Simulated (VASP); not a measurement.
Set up this calculation in VASP 6.6.1, as the native input.

```yaml
Task: single point
Functional: PBE
Potentials_or_basis: VASP PAW PBE potentials, release 64 (Mo_sv, Se)
Cutoff: 400 eV
k_mesh: 12 × 12 × 1
Occupations: fermi-dirac, width 0.02 eV
Spin: no spin polarisation
Dipole_correction: yes
Further_INCAR_settings: ALGO = Normal; EDIFF = 1e-06; NBANDS = 20; NELMDL = -8
```

The structure of MoSe2 lies in POSCAR:

```
MoSe2
1.0
    3.2193583019      0.0000000000      0.0000000000
   -1.6096791510      2.7880460733      0.0000000000
    0.0000000000      0.0000000000     30.9777226384
Mo Se
1 2
Direct
    0.3333333333      0.6666666667      0.2905313636
    0.6666666667      0.3333333333      0.3450323655
    0.6666666667      0.3333333333      0.2360303617
```

This cell differs from its parent crystal: strain -3.0%.

One way to write it, as run:

INCAR

```
SYSTEM = MoSe2
PREC = Accurate ; ENCUT = 400
EDIFF = 1E-6 ; ISMEAR = -1
SIGMA = 0.02 ; LREAL = .FALSE.
LASPH = .TRUE. ; NELM = 120
ALGO = Normal ; ISIF = 2
LWAVE = .FALSE. ; LCHARG = .FALSE.
LDIPOL = .TRUE. ; IDIPOL = 3
DIPOL = 0.5 0.5 0.291 ; GGA = PE
NBANDS = 20 ; GGA_COMPAT = .FALSE.
NELMDL = -8
```

KPOINTS

```
Automatic mesh
0
G
  12 12 1
  0 0 0
```

Potentials or basis: VASP PAW PBE potentials, release 64 (Mo_sv, Se).

Launch:

```bash
$ cat potpaw_PBE.64/Mo_sv/POTCAR potpaw_PBE.64/Se/POTCAR > POTCAR
$ mpirun -np 1 vasp_std > vasp.out
```

It gave:

| Property | Result |
| --- | --- |
| Largest force | 0.328 eV/Å |
| Band gap on the k mesh | 1.52 eV (least direct gap 1.75 eV) |

Caveat: the cell differs from its parent crystal (strain -3.0%).

It took 2.5 min on 1 thread of Intel Xeon 8481C, with other jobs on the host, peak memory 0.34 GiB.
